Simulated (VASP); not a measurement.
A run of VASP 6.6.1:

INCAR

```
SYSTEM = PbO
ALGO = Normal ; EDIFF = 1E-8
ENCUT = 520 ; GGA = PE
ISIF = 2 ; ISMEAR = -1
LASPH = .True. ; LCHARG = .False.
LEFG = .True. ; LREAL = .False.
LWAVE = .False. ; NBANDS = 17
NELM = 60 ; PREC = Accurate
SIGMA = 0.05
```

File KPOINTS:

```
k-points
0
Gamma
  12 12 12
  0 0 0
```

File POSCAR:

```
PbO
1.0
    0.0000000000      2.5790187441      2.5790187441
    2.5790187441      0.0000000000      2.5790187441
    2.5790187441      2.5790187441      0.0000000000
Pb O
1 1
Direct
    0.0000000000      0.0000000000      0.0000000000
    0.5000000000      0.5000000000      0.5000000000
```

Potentials or basis: VASP PAW PBE potentials, release 64 (Pb_d, O).

Launch:

```bash
$ cat potpaw_PBE.64/Pb_d/POTCAR potpaw_PBE.64/O/POTCAR > POTCAR
$ mpirun -np 1 vasp_std > vasp.out
```

Hardware: 1 thread of Intel(R) Xeon(R) 6975P-C (Granite Rapids), with other jobs on the host.

Q: Estimate the wall time of this run.

A: Run time: 21 s on 1 thread of Intel(R) Xeon(R) 6975P-C (Granite Rapids), with other jobs on the host, peak memory 0.18 GiB. Counts: scf iterations 17, k points 72.
